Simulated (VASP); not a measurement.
# Bi2Au3S3 (R-3m) in VASP: single point with r2SCAN+U

Aim: the single point of Bi2Au3S3 with r2SCAN+U.

Everything below comes from runs of VASP 6.6.1. Logs are shortened: lines on timing, memory, paths and dates and some standing lists are left out, and cuts for length are marked.

**1. The cell of the first run**

Symmetry: R-3m, No. 166, trigonal system. Conventional cell: a = 5.717 Å, b = 5.717 Å, c = 19.849 Å, α = 90.00°, β = 90.00°, γ = 120.00°. Within 4.8 Å of S (site symmetry -3m) lie 6 Bi at 3.63 Å and 6 Au at 3.70 Å and 6 S at 3.72 Å. Within 4.2 Å of S (site symmetry 3m) lie 4 S at 3.20 to 3.72 Å and 4 Bi at 3.21 to 3.31 Å and 6 Au at 3.28 Å. Au (site symmetry 2/m) has 2 Bi at 2.45 Å and 4 Au at 2.86 Å and 4 S at 3.28 Å within 3.3 Å. Bi (site symmetry 3m) has 3 Au at 2.45 Å and 4 S at 3.21 to 3.31 Å within 3.4 Å.

**2. Single point, r2SCAN+U**

The input, POSCAR:

```
Bi2Au3S3
1.0
    5.7166190000      0.0000000000      0.0000000000
   -2.8583100000      4.9507420000      0.0000000000
   -2.8583100000      1.6502470000      6.6161980000
S Au Bi
3 3 2
Direct
    0.5000000000      0.5000000000      0.5000000000
    0.0807000000      0.9193000000      0.2421000000
    0.9193000000      0.0807000000      0.7579000000
    0.5000000000      0.0000000000      0.0000000000
    0.0000000000      0.5000000000      0.0000000000
    0.5000000000      0.5000000000      0.0000000000
    0.2423000000      0.7577000000      0.7269000000
    0.7577000000      0.2423000000      0.2731000000
```

The input, INCAR.step1:

```
SYSTEM = Bi2Au3S3
ALGO = Normal ; EDIFF = 1E-4
ENCUT = 520 ; GGA = PE
ISMEAR = -1 ; LASPH = .True.
LCHARG = .False. ; LDAU = .True.
LDAUJ = 0 0 0 ; LDAUL = -1 2 -1
LDAUTYPE = 2 ; LDAUU = 0 2 0
LMAXMIX = 4 ; LREAL = .False.
LWAVE = .True. ; NBANDS = 50
NELM = 150 ; PREC = Accurate
SIGMA = 0.1
```

The input, INCAR.step2:

```
SYSTEM = Bi2Au3S3
ALGO = Normal ; EDIFF = 1E-7
ENCUT = 520 ; ISIF = 2
ISMEAR = -1 ; ISTART = 1
LASPH = .True. ; LCHARG = .True.
LDAU = .True. ; LDAUJ = 0 0 0
LDAUL = -1 2 -1 ; LDAUPRINT = 1
LDAUTYPE = 2 ; LDAUU = 0 2 0
LELF = .True. ; LMAXMIX = 4
LMIXTAU = .True. ; LREAL = .False.
LVHAR = .True. ; LWAVE = .False.
METAGGA = R2SCAN ; NBANDS = 50
NELM = 150 ; PREC = Accurate
SIGMA = 0.1
```

The input, KPOINTS:

```
k-points
0
Gamma
  4 4 4
  0 0 0
```

Potentials or basis: VASP PAW PBE potentials, release 64 (S, Au, Bi_d).

The run is started by

```console
> cat potpaw_PBE.64/S/POTCAR potpaw_PBE.64/Au/POTCAR potpaw_PBE.64/Bi_d/POTCAR > POTCAR
> cp INCAR.step1 INCAR
> mpirun -np 1 vasp_std > vasp.out
> cp INCAR.step2 INCAR
> mpirun -np 1 vasp_std > vasp.out
```

OUTCAR:

```text
SYSTEM = Bi2Au3S3
   EDIFF = 1E-7
   ENCUT = 520
   ISIF = 2
   ISMEAR = -1
   ISTART = 1
   LASPH = .True.
   LREAL = .False.
   METAGGA = R2SCAN
   NELM = 150
   PREC = Accurate

 ion  position               nearest neighbor table
   1  0.500  0.500  0.500-
   2  0.081  0.919  0.242-   7 3.21   8 3.31   8 3.31   8 3.31
   3  0.919  0.081  0.758-   8 3.21   7 3.31   7 3.31   7 3.31
   4  0.500  0.000  0.000-   7 2.45   8 2.45   5 2.86   5 2.86   6 2.86   6 2.86
   5  0.000  0.500  0.000-   7 2.45   8 2.45   6 2.86   6 2.86   4 2.86   4 2.86
   6  0.500  0.500  0.000-   7 2.45   8 2.45   5 2.86   5 2.86   4 2.86   4 2.86
   7  0.242  0.758  0.727-   6 2.45   5 2.45   4 2.45   2 3.21   3 3.31   3 3.31   3 3.31
   8  0.758  0.242  0.273-   6 2.45   5 2.45   4 2.45   3 3.21   2 3.31   2 3.31   2 3.31

  LATTYP: Found a trigonal (rhomboedric) cell.
 ALAT       =     7.3937356723
 COS(alpha) =     0.7011032065

  Lattice vectors:

 A1 = (  -2.8583100000,   1.6502470000,   6.6161980000)
 A2 = (   0.0000000000,  -3.3004950000,   6.6161980000)
 A3 = (   2.8583090000,   1.6502470000,   6.6161980000)

Analysis of symmetry for initial positions (statically):
=====================================================================
 Subroutine PRICEL returns:
 Original cell was already a primitive cell.

 Routine SETGRP: Setting up the symmetry group for a
 trigonal (rhombohedral) supercell.

 Subroutine GETGRP returns: Found 12 space group operations
 (whereof 12 operations were pure point group operations)
 out of a pool of 12 trial point group operations.

The static configuration has the point symmetry D_3d.

Analysis of symmetry for dynamics (positions and initial velocities):
=====================================================================
 Subroutine PRICEL returns:
 Original cell was already a primitive cell.

 Routine SETGRP: Setting up the symmetry group for a
 trigonal (rhombohedral) supercell.

 Subroutine GETGRP returns: Found 12 space group operations
 (whereof 12 operations were pure point group operations)
[... 142 lines left out ...]
   NGX = 21   NGY = 21   NGZ = 27

atom =   4  type =  2  l = 2

 onsite density matrix

spin component  1
[... 83 lines left out ...]
  o =  0.8654  v = -0.0691  0.2954 -0.8028 -0.5117  0.0400  0.0000  0.0000  0.0000  0.0000  0.0000      0.0000  0.0000  0.0000  0.0000  0.0000  0.0000  0.0000  0.0000  0.0000  0.0000
  o =  0.8654  v =  0.0000  0.0000  0.0000  0.0000  0.0000 -0.0691  0.2954 -0.8028 -0.5117  0.0400      0.0000  0.0000  0.0000  0.0000  0.0000  0.0000  0.0000  0.0000  0.0000  0.0000
  o =  0.8823  v =  0.4993  0.0447  0.0000  0.0259  0.8649  0.0000  0.0000  0.0000  0.0000  0.0000      0.0000  0.0000  0.0000  0.0000  0.0000  0.0000  0.0000  0.0000  0.0000  0.0000
  o =  0.8823  v =  0.0000  0.0000  0.0000  0.0000  0.0000  0.4993  0.0447  0.0000  0.0259  0.8649      0.0000  0.0000  0.0000  0.0000  0.0000  0.0000  0.0000  0.0000  0.0000  0.0000
  o =  0.9121  v =  0.0000  0.0000  0.0000  0.0000  0.0000 -0.4033 -0.3670 -0.4941  0.6359  0.2328      0.0000  0.0000  0.0000  0.0000  0.0000  0.0000  0.0000  0.0000  0.0000  0.0000
  o =  0.9121  v = -0.4033 -0.3670 -0.4941  0.6359  0.2328  0.0000  0.0000  0.0000  0.0000  0.0000      0.0000  0.0000  0.0000  0.0000  0.0000  0.0000  0.0000  0.0000  0.0000  0.0000
  o =  0.9175  v =  0.0000  0.0000  0.0000  0.0000  0.0000 -0.0257  0.8649  0.0000  0.4993 -0.0448      0.0000  0.0000  0.0000  0.0000  0.0000  0.0000  0.0000  0.0000  0.0000  0.0000
  o =  0.9175  v = -0.0257  0.8649  0.0000  0.4993 -0.0448  0.0000  0.0000  0.0000  0.0000  0.0000      0.0000  0.0000  0.0000  0.0000  0.0000  0.0000  0.0000  0.0000  0.0000  0.0000
  o =  0.9210  v =  0.0000  0.0000  0.0000  0.0000  0.0000  0.7632 -0.1673 -0.3338  0.2896 -0.4407      0.0000  0.0000  0.0000  0.0000  0.0000  0.0000  0.0000  0.0000  0.0000  0.0000
  o =  0.9210  v =  0.7632 -0.1673 -0.3338  0.2896 -0.4407  0.0000  0.0000  0.0000  0.0000  0.0000      0.0000  0.0000  0.0000  0.0000  0.0000  0.0000  0.0000  0.0000  0.0000  0.0000

 number of electron      81.0000000 magnetization

 Free energy of the ion-electron system (eV)
  ---------------------------------------------------
  ext. energy  EPLUGINS =         0.00000000
  ---------------------------------------------------
  free energy    TOTEN  =      -281.38268917 eV

  energy without entropy =     -281.18036742  energy(sigma->0) =     -281.28152829

 E-fermi :   5.6997     XC(G=0): -10.9395

 val. band max:        5.6485162208   @ k =   0.5000   0.5000   0.0000
 cond. band min:       5.7021737815   @ k =   0.5000   0.2500   0.0000
 fundamental gap:      0.0536575607
 Fermi energy:         5.6996704559

 k-point     1 :       0.0000    0.0000    0.0000
  band No.  band energies     occupation
      1     -18.5221      2.00000
      2     -18.5220      2.00000
      3     -18.3914      2.00000
      4     -18.3914      2.00000
      5     -18.3811      2.00000
      6     -18.3205      2.00000
[... 678 lines left out ...]
     49      12.1980      0.00000
     50      12.1980      0.00000

------------------------ aborting loop because EDIFF is reached ----------------------------------------

  FORCE on cell =-STRESS in cart. coord.  units (eV):
  Direction    XX          YY          ZZ          XY          YZ          ZX
  --------------------------------------------------------------------------------------
  -------------------------------------------------------------------------------------
  Total        7.5654307      7.5654452     31.2914700     -0.0000008     -0.0000016     -0.0000016
  in kB       64.7330702     64.7331936    267.7432384     -0.0000065     -0.0000135     -0.0000135
  external PRESSURE =     132.4031674 kB  Pullay stress =       0.0000000 kB

 VOLUME and BASIS-vectors are now :
 -----------------------------------------------------------------------------
  energy-cutoff  :      520.00
  volume of cell :      187.25
      direct lattice vectors                 reciprocal lattice vectors
     5.716619000  0.000000000  0.000000000     0.174928572  0.100994980  0.050381416
    -2.858310000  4.950742000  0.000000000     0.000000000  0.201989924 -0.050381392
    -2.858310000  1.650247000  6.616198000     0.000000000  0.000000000  0.151144207

 POSITION                                       TOTAL-FORCE (eV/Angst)
 -----------------------------------------------------------------------------------
     -0.00000      3.30049      3.30810        -0.000000     -0.000000      0.000000
     -2.85831      4.95074      1.60178        -0.000000     -0.000000      0.410968
      2.85831      1.65025      5.01442         0.000000      0.000000     -0.410968
      2.85831      0.00000      0.00000        -0.000000     -0.000000      0.000000
     -1.42915      2.47537      0.00000        -0.000000      0.000000      0.000000
      1.42915      2.47537      0.00000         0.000000      0.000000      0.000000
     -2.85831      4.95074      4.80931         0.000001      0.000001    -10.271761
      2.85831      1.65025      1.80688        -0.000001     -0.000001     10.271761
 -----------------------------------------------------------------------------------
    total drift:                               -0.000000     -0.000000      0.000000

  FREE ENERGIE OF THE ION-ELECTRON SYSTEM (eV)
  ---------------------------------------------------
  free  energy   TOTEN  =      -281.3826891652 eV

  energy  without entropy=     -281.1803674187  energy(sigma->0) =     -281.28152829
```

It took 18 min on 1 thread of Intel Xeon 8481C, shared host; peak memory 0.43 GiB.

What came out:

| Item | Value |
| --- | --- |
| Free energy | -281.3827 eV |
| Pressure | 13.2 GPa |
| Largest force | 10.272 eV/Å |
| Band gap on the k mesh | zero (an odd number of electrons rules out a gap without spin polarisation) |

Forces in eV/Å, atoms in the order of the input:
```
S     0.000   0.000   0.000
S     0.000   0.000   0.411
S     0.000   0.000  -0.411
Au    0.000   0.000   0.000
Au    0.000   0.000   0.000
Au    0.000   0.000   0.000
Bi    0.000   0.000 -10.272
Bi    0.000   0.000  10.272
```

Stress tensor (GPa, compression positive):
```
 6.47  0.00  0.00
 0.00  6.47  0.00
 0.00  0.00 26.77
```

Levels at points of the mesh, in eV from the Fermi level:
```
           k point  band 38  band 39  band 40  band 41  band 42  band 43
(0.00, 0.00, 0.00)    -1.56    -1.12    -0.19     0.38     0.51     0.51
(0.50, 0.00, 0.00)    -0.65    -0.29    -0.13    -0.10     0.70     0.96
(0.50, 0.50, 0.00)    -0.75    -0.58    -0.08    -0.05     0.40     1.02
(0.00, 0.00, 0.50)    -0.92    -0.92    -0.32     0.09     0.09     0.29
```

Eigenvalues of the final occupation matrices:
```tsv
site	spin	trace	eigenvalues
site 4 d	1	4.50	0.87 0.88 0.91 0.92 0.92
site 4 d	2	4.50	0.87 0.88 0.91 0.92 0.92
site 5 d	1	4.50	0.87 0.88 0.91 0.92 0.92
site 5 d	2	4.50	0.87 0.88 0.91 0.92 0.92
site 6 d	1	4.50	0.87 0.88 0.91 0.92 0.92
site 6 d	2	4.50	0.87 0.88 0.91 0.92 0.92
```

Caveat: the stress differs along the axes, from 6 to 27 GPa; the PAW data sets were made with another functional, which shifts forces and pressure a little; spin-orbit coupling is left out, which moves the levels of the heavy elements; U without spin polarisation on a metal has little footing.

The gap in the log of VASP goes by the Fermi energy; the results here count the filled bands.